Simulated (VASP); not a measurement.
A run of VASP 6.6.1 is set up as follows.

The input INCAR:

```
SYSTEM = TiAs
PREC     = Accurate       ! precision mode
ENCUT    = 500            ! plane-wave cutoff, eV
EDIFF    = 1E-6           ! SCF threshold, eV
ISMEAR   = -1             ! smearing method
SIGMA    = 0.05           ! smearing width, eV
LREAL    = .FALSE.        ! projectors in reciprocal space
LASPH    = .TRUE.         ! aspherical terms in the spheres
NELM     = 200            ! most SCF steps
ALGO     = Normal         ! electronic algorithm
ISIF     = 2              ! what is computed and relaxed
LWAVE    = .FALSE.        ! write WAVECAR
LCHARG   = .FALSE.        ! write CHGCAR
MAGMOM   = 0 0 0 0 0 0    ! initial moments
LORBIT   = 11             ! projections on sites
LSORBIT  = .TRUE.         ! spin-orbit coupling
GGA_COMPAT= .FALSE.      
LORBMOM  = .TRUE.       
LMAXMIX  = 4              ! l up to which the mixer works
GGA      = CA             ! functional
NBANDS   = 29             ! bands
```

The input KPOINTS:

```
Automatic mesh
0
G
  6 6 7
  0 0 0
```

File POSCAR:

```
TiAs
1.0
    3.5863300000      0.0000000000      0.0000000000
    0.0000000000      3.5863300000      0.0000000000
    0.0000000000      0.0000000000      2.8093200000
Ti As
1 1
Direct
    0.0000000000      0.0000000000      0.0000000000
    0.5000000000      0.5000000000      0.0000000000
```

Potentials or basis: VASP PAW LDA potentials, release 64 (Ti_sv, As).

Launch:

```bash
$ cat potpaw_LDA.64/Ti_sv/POTCAR potpaw_LDA.64/As/POTCAR > POTCAR
$ mpirun -np 1 vasp_ncl > vasp.out
```

(1) Estimate the pressure.

(2) Predict the net moment.

Results:

(1) -2.6 GPa.

(2) 0.00 μB per cell.

Time and hardware: the LDA single point with spin-orbit coupling behind this (2 atoms in its input) took 2.3 min of wall time on one MPI rank of Intel Xeon 8481C. The host was shared with other jobs.
